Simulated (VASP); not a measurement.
# AgO in VASP: notebook, part 2 of 2

VASP 6.6.1.

### Step 5. Single point, PBEsol (strain +0.050 along x and y, +0.050 along z)

Input file INCAR:

```
PREC = Accurate ; ENCUT = 520
EDIFF = 1E-7 ; ISMEAR = 0
SIGMA = 0.15 ; LREAL = F
LASPH = T ; NELM = 100
ALGO = Normal ; ISIF = 2
LWAVE = F ; LCHARG = T
GGA = PS ; LELF = T
LVHAR = T ; NBANDS = 16
```

Input file KPOINTS:

```
Automatic mesh
0
Gamma
  18 18 18
```

Input file POSCAR:

```
AgO
1.0
    0.0000000000      2.5284000000      2.5284000000
    2.5284000000      0.0000000000      2.5284000000
    2.5284000000      2.5284000000      0.0000000000
Ag O
1 1
Direct
    0.0000000000      0.0000000000      0.0000000000
    0.7500000000      0.7500000000      0.7500000000
```

Potentials or basis: VASP PAW PBE potentials, release 64 (Ag, O).

The run is started by

```sh
$ cat potpaw_PBE.64/Ag/POTCAR potpaw_PBE.64/O/POTCAR > POTCAR
$ mpirun -np 1 vasp_std > vasp.out
```

OUTCAR:

```text
PREC = Accurate
   ENCUT = 520
   EDIFF = 1E-7
   ISMEAR = 0
   LREAL = F
   LASPH = T
   NELM = 100
   ISIF = 2
   GGA = PS

 ion  position               nearest neighbor table
   1  0.000  0.000  0.000-   2 2.19   2 2.19   2 2.19   2 2.19
   2  0.750  0.750  0.750-   1 2.19   1 2.19   1 2.19   1 2.19

  LATTYP: Found a face centered cubic cell.
 ALAT       =     5.0568000000

  Lattice vectors:

 A1 = (   0.0000000000,   2.5284000000,   2.5284000000)
[... 642 lines left out ...]
------------------------ aborting loop because EDIFF is reached ----------------------------------------

  FORCE on cell =-STRESS in cart. coord.  units (eV):
  Direction    XX          YY          ZZ          XY          YZ          ZX
  --------------------------------------------------------------------------------------
  -------------------------------------------------------------------------------------
  Total       -1.2106842     -1.2106842     -1.2106842      0.0000000      0.0000000      0.0000000
  in kB      -60.0031596    -60.0031596    -60.0031596      0.0000000      0.0000000      0.0000000
  external PRESSURE =     -60.0031596 kB  Pullay stress =       0.0000000 kB

 VOLUME and BASIS-vectors are now :
 -----------------------------------------------------------------------------
  energy-cutoff  :      520.00
  volume of cell :       32.33
      direct lattice vectors                 reciprocal lattice vectors
     0.000000000  2.528400000  2.528400000    -0.197753520  0.197753520  0.197753520
     2.528400000  0.000000000  2.528400000     0.197753520 -0.197753520  0.197753520
     2.528400000  2.528400000  0.000000000     0.197753520  0.197753520 -0.197753520

 POSITION                                       TOTAL-FORCE (eV/Angst)
 -----------------------------------------------------------------------------------
      0.00000      0.00000      0.00000        -0.000000      0.000000      0.000000
      3.79260      3.79260      3.79260         0.000000     -0.000000     -0.000000
 -----------------------------------------------------------------------------------
    total drift:                               -0.000000     -0.000000     -0.000000

  FREE ENERGIE OF THE ION-ELECTRON SYSTEM (eV)
  ---------------------------------------------------
  free  energy   TOTEN  =        -8.0523620296 eV

  energy  without entropy=       -8.0237730374  energy(sigma->0) =       -8.03806753
```

OSZICAR:

```text
N       E                     dE             d eps       ncg     rms          rms(c)
DAV:   1     0.882436940410E+02    0.88244E+02   -0.82417E+03  6328   0.961E+02
DAV:   2    -0.738106737161E+01   -0.95625E+02   -0.87249E+02  7464   0.233E+02
DAV:   3    -0.999738632940E+01   -0.26163E+01   -0.26055E+01  7472   0.404E+01
DAV:   4    -0.100085943789E+02   -0.11208E-01   -0.11208E-01  7976   0.281E+00
DAV:   5    -0.100086899016E+02   -0.95523E-04   -0.95523E-04  7680   0.257E-01    0.114E+01
DAV:   6    -0.865194856491E+01    0.13567E+01   -0.93152E+00  7208   0.370E+01    0.108E+01
DAV:   7    -0.806546239088E+01    0.58649E+00   -0.16853E+00  6760   0.162E+01    0.538E+00
DAV:   8    -0.806386056211E+01    0.16018E-02   -0.36015E-01  6592   0.479E+00    0.907E-01
DAV:   9    -0.805282045592E+01    0.11040E-01   -0.16936E-02  7328   0.133E+00    0.292E-01
DAV:  10    -0.805237824696E+01    0.44221E-03   -0.41446E-03  6648   0.544E-01    0.115E-01
DAV:  11    -0.805239667037E+01   -0.18423E-04   -0.40257E-04  7424   0.248E-01    0.802E-02
DAV:  12    -0.805236240783E+01    0.34263E-04   -0.13236E-04  7168   0.153E-01    0.921E-03
DAV:  13    -0.805236207032E+01    0.33751E-06   -0.35877E-06  7608   0.181E-02    0.269E-03
DAV:  14    -0.805236202956E+01    0.40759E-07   -0.17190E-07  6688   0.388E-03
   1 F= -.80523620E+01 E0= -.80380675E+01  d E =-.285890E-01
```

It took 2.2 min on 1 thread of Intel Xeon Platinum 8488C (Sapphire Rapids), shared host; peak memory 0.23 GiB.

Results:

| Property | Result |
| --- | --- |
| Free energy | -8.0524 eV |
| Pressure | -6.0 GPa |
| Band gap on the k mesh | zero (an odd number of electrons rules out a gap without spin polarisation) |

Levels at points of the mesh, in eV from the Fermi level:
| k point | band 5 | band 6 | band 7 | band 8 | band 9 | band 10 | band 11 | band 12 | band 13 | band 14 |
| --- | --- | --- | --- | --- | --- | --- | --- | --- | --- | --- |
| (0.00, 0.00, 0.00) | -2.82 | -2.82 | 0.38 | 0.75 | 0.75 | 0.75 | 13.34 | 13.34 | 13.34 | 18.02 |
| (0.50, 0.00, 0.00) | -2.67 | -2.67 | -2.53 | -0.02 | -0.02 | 5.17 | 6.63 | 13.18 | 13.18 | 15.41 |
| (0.50, 0.50, 0.00) | -2.95 | -2.55 | -1.63 | -1.18 | -1.18 | 5.83 | 8.17 | 11.06 | 12.67 | 12.67 |

Caveat: the cell differs from its parent crystal (strain +0.050 along x and y, +0.050 along z); the cell stands under tension; the PAW data sets were made with another functional, which shifts forces and pressure a little; an odd number of electrons without spin polarisation forces a metal; a magnetic or distorted state may lie lower.

### Step 6. Single point, PBEsol (strain -0.050 along x and y, -0.025 along z)

Input file INCAR:

```
SYSTEM = AgO
ALGO     = Normal         ! electronic algorithm
EDIFF    = 1E-6           ! SCF threshold, eV
ENCUT    = 520            ! plane-wave cutoff, eV
GGA      = PS             ! functional
ISIF     = 2              ! what is computed and relaxed
ISMEAR   = 0              ! smearing method
LASPH    = .TRUE.         ! aspherical terms in the spheres
LCHARG   = .FALSE.        ! write CHGCAR
LREAL    = .FALSE.        ! projectors in reciprocal space
LWAVE    = .FALSE.        ! write WAVECAR
NBANDS   = 16             ! bands
NELM     = 60             ! most SCF steps
PREC     = Accurate       ! precision mode
SIGMA    = 0.15           ! smearing width, eV
```

Input file KPOINTS:

```
k-points
0
G
  18 18 18
  0 0 0
```

Input file POSCAR:

```
AgO
1.0
    0.0000000000      2.2876000000      2.3478000000
    2.2876000000      0.0000000000      2.3478000000
    2.2876000000      2.2876000000      0.0000000000
Ag O
1 1
Direct
    0.0000000000      0.0000000000      0.0000000000
    0.7500000000      0.7500000000      0.7500000000
```

Potentials or basis: VASP PAW PBE potentials, release 64 (Ag, O).

The run is started by

```sh
$ cat potpaw_PBE.64/Ag/POTCAR potpaw_PBE.64/O/POTCAR > POTCAR
$ mpirun -np 1 vasp_std > vasp.out
```

Wall time 1.8 min (1 thread of Intel Xeon Platinum 8488C (Sapphire Rapids), shared host); peak memory 0.29 GiB.

It converged, with:

```yaml
Free_energy: -7.5335 eV
Pressure: 38.1 GPa
Band_gap_on_the_k_mesh: zero (an odd number of electrons rules out a gap without spin polarisation)
```

Stress tensor (GPa, compression positive):
```
37.42  0.00  0.00
 0.00 37.42  0.00
 0.00  0.00 39.52
```

Levels at points of the mesh, in eV from the Fermi level:
| k point | band 5 | band 6 | band 7 | band 8 | band 9 | band 10 | band 11 | band 12 | band 13 | band 14 |
| --- | --- | --- | --- | --- | --- | --- | --- | --- | --- | --- |
| (0.00, 0.00, 0.00) | -3.85 | -3.73 | -0.04 | 1.00 | 1.10 | 1.10 | 14.58 | 14.66 | 14.66 | 19.25 |
| (0.50, 0.00, 0.00) | -3.55 | -3.52 | -3.21 | -0.11 | -0.08 | 5.58 | 7.20 | 14.45 | 14.88 | 16.99 |
| (0.50, 0.50, 0.00) | -4.14 | -3.29 | -2.27 | -1.74 | -1.74 | 6.23 | 9.55 | 12.23 | 14.57 | 14.57 |
| (0.50, 0.00, 0.50) | -4.02 | -3.31 | -2.10 | -1.81 | -1.66 | 6.22 | 10.08 | 11.86 | 14.12 | 14.49 |

Caveat: the cell differs from its parent crystal (strain -0.050 along x and y, -0.025 along z); the cell stands under pressure; the PAW data sets were made with another functional, which shifts forces and pressure a little; an odd number of electrons without spin polarisation forces a metal; a magnetic or distorted state may lie lower.

### Step 7. Overview

| cell | gap on the mesh (eV) | pressure (GPa) |
| --- | --- | --- |
| a = 3.235 Å, angles 60.0°, 2 atoms | none | 45.8 |
| a = 3.320 Å, angles 60.0°, 2 atoms | none | 25.3 |
| a = 3.491 Å, angles 60.0°, 2 atoms | none | 0.8 |
| a = 3.576 Å, angles 60.0°, 2 atoms | none | -6.0 |
| a = 3.278, b = 3.278, c = 3.235 Å, angles 60.4, 60.4, 59.1°, 2 atoms | none | 38.1 |

Alike in all rows: task single point; level PBEsol; potentials or basis VASP PAW PBE potentials, release 64 (Ag, O); no spin polarisation; k mesh 18 × 18 × 18; cutoff (eV) 520; smearing gaussian 0.15 eV.

Caveats: the PAW data sets were made with another functional, which shifts forces and pressure a little; an odd number of electrons without spin polarisation forces a metal; a magnetic or distorted state may lie lower; the cell stands under pressure (at least some runs); the cell stands under tension (at least some runs).

Absolute energies hang on the potentials; compare differences alone.
